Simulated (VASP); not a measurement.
# Nb (Im-3m) in VASP: single point with PBE

Aim: the single point of Nb with PBE.

Program: VASP 6.6.1. These are calculated values, not measurements. Logs are shortened: lines on timing, memory, paths and dates and some standing lists are left out, and cuts for length are marked.

### 1 The cell of the first run

The structure is cubic, space group Im-3m (No. 229). Conventional cell: a = 3.311 Å, b = 3.311 Å, c = 3.311 Å, α = 90.00°, β = 90.00°, γ = 90.00°. Within 3.8 Å of Nb (site symmetry m-3m) lie 14 Nb at 2.87 to 3.31 Å.

### 2 Single point, PBE

File INCAR:

```
SYSTEM = Nb
ALGO = Normal
EDIFF = 1E-6
ENCUT = 500
GGA = PE
GGA_COMPAT = .False.
ISIF = 2
ISMEAR = 0
LASPH = .True.
LCHARG = .True.
LELF = .True.
LREAL = .False.
LVHAR = .True.
LWAVE = .False.
NBANDS = 12
NELM = 120
PREC = Accurate
SIGMA = 0.1
```

File KPOINTS:

```
k-points
0
Gamma
  18 18 18
  0 0 0
```

File POSCAR:

```
Nb
1.0
   -1.6555580560      1.6555580560      1.6555580560
    1.6555580560     -1.6555580560      1.6555580560
    1.6555580560      1.6555580560     -1.6555580560
Nb
1
Direct
    0.0000000000      0.0000000000      0.0000000000
```

Potentials or basis: VASP PAW PBE potentials, release 64 (Nb_sv).

Command:

```
> cat potpaw_PBE.64/Nb_sv/POTCAR > POTCAR
> mpirun -np 1 vasp_std > vasp.out
```

OUTCAR:

```text
SYSTEM = Nb
   EDIFF = 1E-6
   ENCUT = 500
   GGA = PE
   ISIF = 2
   ISMEAR = 0
   LASPH = .True.
   LREAL = .False.
   NELM = 120
   PREC = Accurate

 ion  position               nearest neighbor table
   1  0.000  0.000  0.000-

  LATTYP: Found a body centered cubic cell.
 ALAT       =     3.3111161120

  Lattice vectors:

 A1 = (  -1.6555580560,   1.6555580560,   1.6555580560)
 A2 = (   1.6555580560,  -1.6555580560,   1.6555580560)
 A3 = (   1.6555580560,   1.6555580560,  -1.6555580560)

Analysis of symmetry for initial positions (statically):
=====================================================================
 Subroutine PRICEL returns:
 Original cell was already a primitive cell.

 Routine SETGRP: Setting up the symmetry group for a
 body centered cubic supercell.

 Subroutine GETGRP returns: Found 48 space group operations
 (whereof 48 operations were pure point group operations)
 out of a pool of 48 trial point group operations.

The static configuration has the point symmetry O_h .

Analysis of symmetry for dynamics (positions and initial velocities):
=====================================================================
 Subroutine PRICEL returns:
 Original cell was already a primitive cell.

 Routine SETGRP: Setting up the symmetry group for a
 body centered cubic supercell.

 Subroutine GETGRP returns: Found 48 space group operations
 (whereof 48 operations were pure point group operations)
 out of a pool of 48 trial point group operations.

The dynamic configuration has the point symmetry O_h .

 Subroutine INISYM returns: Found 48 space group operations
 (whereof 48 operations are pure point group operations),
 and found     1 'primitive' translations

----------------------------------------------------------------------------------------

                                     Primitive cell

  volume of cell :      18.1507

  direct lattice vectors                    reciprocal lattice vectors
    -1.655558056  1.655558056  1.655558056     0.000000000  0.302012967  0.302012967
     1.655558056 -1.655558056  1.655558056     0.302012967  0.000000000  0.302012967
     1.655558056  1.655558056 -1.655558056     0.302012967  0.302012967  0.000000000

  length of vectors
     2.867510668  2.867510668  2.867510668     0.427110833  0.427110833  0.427110833

  position of ions in fractional coordinates (direct lattice)
     0.000000000  0.000000000  0.000000000

  ion indices of the primitive-cell ions
   primitive index   ion index
                 1           1

----------------------------------------------------------------------------------------

 KPOINTS: k-points

Automatic generation of k-mesh.
 Grid dimensions read from file:
 generate k-points for:   18   18   18

 Generating k-lattice:

  Cartesian coordinates                     Fractional coordinates (reciprocal lattice)
     0.000000000  0.016778498  0.016778498     0.055555556  0.000000000  0.000000000
     0.016778498  0.000000000  0.016778498     0.000000000  0.055555556  0.000000000
     0.016778498  0.016778498  0.000000000     0.000000000  0.000000000  0.055555556

  Length of vectors
     0.023728380  0.023728380  0.023728380

  Shift w.r.t. Gamma in fractional coordinates (k-lattice)
     0.000000000  0.000000000  0.000000000

 Subroutine IBZKPT returns following result:
 ===========================================

 Found    195 irreducible k-points:

 Following reciprocal coordinates:
            Coordinates               Weight
  0.000000  0.000000  0.000000      1.000000
  0.055556  0.000000  0.000000     12.000000
  0.111111  0.000000  0.000000     12.000000
  0.166667  0.000000  0.000000     12.000000
  0.222222  0.000000  0.000000     12.000000
  0.277778  0.000000  0.000000     12.000000
[... 16 lines left out ...]
  0.333333  0.111111  0.000000     48.000000
  0.388889  0.111111  0.000000     48.000000
 [... further k-points ...]
   k-points           NKPTS =    195   k-points in BZ     NKDIM =    195   number of bands    NBANDS=     12
   number of dos      NEDOS =    301   number of ions     NIONS =      1
   total plane-waves  NPLWV =  13824
   dimension x,y,z NGX =    24 NGY =   24 NGZ =   24
   dimension x,y,z NGXF=    48 NGYF=   48 NGZF=   48
   ions per type =               1
   NGX,Y,Z   is equivalent  to a cutoff of  13.91, 13.91, 13.91 a.u.
   NGXF,Y,Z  is equivalent  to a cutoff of  27.83, 27.83, 27.83 a.u.
 SYSTEM =  Nb
   PREC   = accura    normal or accurate (medium, high low for compatibility)
   ISTART =      0    job   : 0-new  1-cont  2-samecut
   ICHARG =      2    charge: 1-file 2-atom 10-const
   ISPIN  =      1    spin polarized calculation?
   LNONCOLLINEAR =      F non collinear calculations
   LSORBIT =      F    spin-orbit coupling
   LASPH  =      T    aspherical Exc in radial PAW
   ENCUT  =  500.0 eV  36.75 Ry    6.06 a.u.   5.23  5.23  5.23*2*pi/ulx,y,z
   NELM   =    120;   NELMIN=  2; NELMDL= -5     # of ELM steps
   EDIFF  = 0.1E-05   stopping-criterion for ELM
   LREAL  =      F    real-space projection
   EDIFFG = 0.1E-04   stopping-criterion for IOM
   NSW    =      0    number of steps for IOM
   IBRION =     -1    ionic relax: 0-MD 1-quasi-New 2-CG
   NFREE  =      0    steps in history (QN), initial steepest desc. (CG)
   ISIF   =      2    stress and relaxation
   ISYM   =      2    0-nonsym 1-usesym 2-fastsym
   POTIM  = 0.5000    time-step for ionic-motion
   TEBEG  =    0.0;   TEEND  =   0.0 temperature during run
   PSTRESS=    0.0 pullay stress
   NELECT =      13.0000    total number of electrons
   NUPDOWN=      -1.0000    fix difference up-down
   EMIN   =  10.00;   EMAX   =-10.00  energy-range for DOS
   EFERMI =   0.00;   METHOD = LEGACY
   ISMEAR =     0;   SIGMA  =   0.10  broadening in eV -4-tet -1-fermi 0-gaus
   EFERMI_NEDOS =   21; number of points for ismear=-14 and -15
   IALGO  =     38    algorithm
   IMIX   =      4    mixing-type and parameters
     AMIX     =   0.40;   BMIX     =  1.00
     AMIX_MAG =   1.60;   BMIX_MAG =  1.00
  volume/ion in A,a.u.               =      18.15       122.49
  Fermi-wavevector in a.u.,A,eV,Ry     =   1.464732  2.767942 29.190486  2.145440
  Thomas-Fermi vector in A             =   2.580673
   LORBIT       =      0    0 simple, 1 ext, 2 COOP (PROOUT), +10 PAW based schemes
   GGA     = PE    functional components
   LHFCALC =     F    Hartree Fock is set to
   AEXX    =    0.0000 exact exchange contribution
   IVDW    =     0    specifies the selected vdW correction
   LEPSILON=     F    determine dielectric tensor
   LRPA    =     F    only Hartree local field effects (RPA)
 non-spin polarized calculation
 Gauss-broadening in eV      SIGMA  =   0.10
  energy-cutoff  :      500.00
  volume of cell :       18.15
 maximum number of plane-waves:       473
 NGX is ok and might be reduce to    24

 number of electron      13.0000000 magnetization

 Free energy of the ion-electron system (eV)
  ---------------------------------------------------
  ext. energy  EPLUGINS =         0.00000000
  ---------------------------------------------------
  free energy    TOTEN  =       -10.21969868 eV

  energy without entropy =      -10.21130773  energy(sigma->0) =      -10.21550321

 E-fermi :  11.0525     XC(G=0): -12.4610

 val. band max:       11.0462413865   @ k =   0.3333   0.2222   0.0000
 cond. band min:      11.0586828957   @ k =   0.2778   0.0556   0.0000
 fundamental gap:      0.0124415092
 Fermi energy:        11.0524664333

 k-point     1 :       0.0000    0.0000    0.0000
  band No.  band energies     occupation
      1     -43.3095      2.00000
      2     -18.6227      2.00000
      3     -18.6227      2.00000
      4     -18.6227      2.00000
      5       5.1406      2.00000
      6      11.4389      0.00000
      7      11.4389      0.00000
      8      11.4389      0.00000
      9      14.3231      0.00000
     10      14.3231      0.00000
     11      25.2705      0.00000
     12      25.2705      0.00000

 k-point     2 :       0.0556    0.0000    0.0000
  band No.  band energies     occupation
      1     -43.3024      2.00000
      2     -18.6658      2.00000
      3     -18.6358      2.00000
      4     -18.6231      2.00000
      5       5.2678      2.00000
      6      11.3606      0.00001
      7      11.4211      0.00000
      8      11.5599      0.00000
      9      14.2008      0.00000
     10      14.3233      0.00000
     11      25.3755      0.00000
     12      25.4904      0.00000

 k-point     3 :       0.1111    0.0000    0.0000
  band No.  band energies     occupation
      1     -43.2822      2.00000
      2     -18.7886      2.00000
      3     -18.6733      2.00000
      4     -18.6241      2.00000
      5       5.6322      2.00000
      6      11.1442      0.19432
      7      11.3450      0.00004
      8      11.9178      0.00000
      9      13.9383      0.00000
     10      14.3300      0.00000
     11      25.6329      0.00000
     12      26.1279      0.00000
[... 286 lines left out ...]
 k-point    23 :       0.3333    0.1111    0.0000
  band No.  band energies     occupation
      1     -43.0914      2.00000
      2     -19.7729      2.00000
      3     -19.0349      2.00000
      4     -18.6900      2.00000
      5       7.8480      2.00000
      6       9.6879      2.00000
      7      11.5781      0.00000
      8      14.0917      0.00000
      9      15.0843      0.00000
     10      16.9135      0.00000
     11      23.5740      0.00000
     12      24.3582      0.00000

 k-point    24 :       0.3889    0.1111    0.0000
  band No.  band energies     occupation
      1     -43.0716      2.00000
      2     -19.8643      2.00000
      3     -19.0785      2.00000
      4     -18.6919      2.00000
      5       7.7629      2.00000
      6       9.5670      2.00000
      7      12.1599      0.00000
      8      14.2073      0.00000
      9      15.2751      0.00000
     10      17.7367      0.00000
     11      22.8844      0.00000
     12      23.5905      0.00000

 [... further k-points ...]
[... 5 lines left out ...]
  --------------------------------------------------------------------------------------
  -------------------------------------------------------------------------------------
  Total       -0.0415275     -0.0415275     -0.0415275     -0.0000000     -0.0000000     -0.0000000
  in kB       -3.6656716     -3.6656716     -3.6656716     -0.0000000     -0.0000000     -0.0000000
  external PRESSURE =      -3.6656716 kB  Pullay stress =       0.0000000 kB

 VOLUME and BASIS-vectors are now :
 -----------------------------------------------------------------------------
  energy-cutoff  :      500.00
  volume of cell :       18.15
      direct lattice vectors                 reciprocal lattice vectors
    -1.655558056  1.655558056  1.655558056     0.000000000  0.302012967  0.302012967
     1.655558056 -1.655558056  1.655558056     0.302012967  0.000000000  0.302012967
     1.655558056  1.655558056 -1.655558056     0.302012967  0.302012967  0.000000000

 POSITION                                       TOTAL-FORCE (eV/Angst)
 -----------------------------------------------------------------------------------
      0.00000      0.00000      0.00000         0.000000      0.000000     -0.000000
 -----------------------------------------------------------------------------------
    total drift:                                0.000000     -0.000000     -0.000000

  FREE ENERGIE OF THE ION-ELECTRON SYSTEM (eV)
  ---------------------------------------------------
  free  energy   TOTEN  =       -10.2196986805 eV

  energy  without entropy=      -10.2113077312  energy(sigma->0) =      -10.21550321
```

It took 34 s on 1 thread of Intel Xeon 8481C, shared host; peak memory 0.17 GiB.

Results:

| Quantity | Value |
| --- | --- |
| Free energy | -10.2197 eV |
| Pressure | -0.4 GPa |
| Band gap on the k mesh | zero (an odd number of electrons rules out a gap without spin polarisation) |
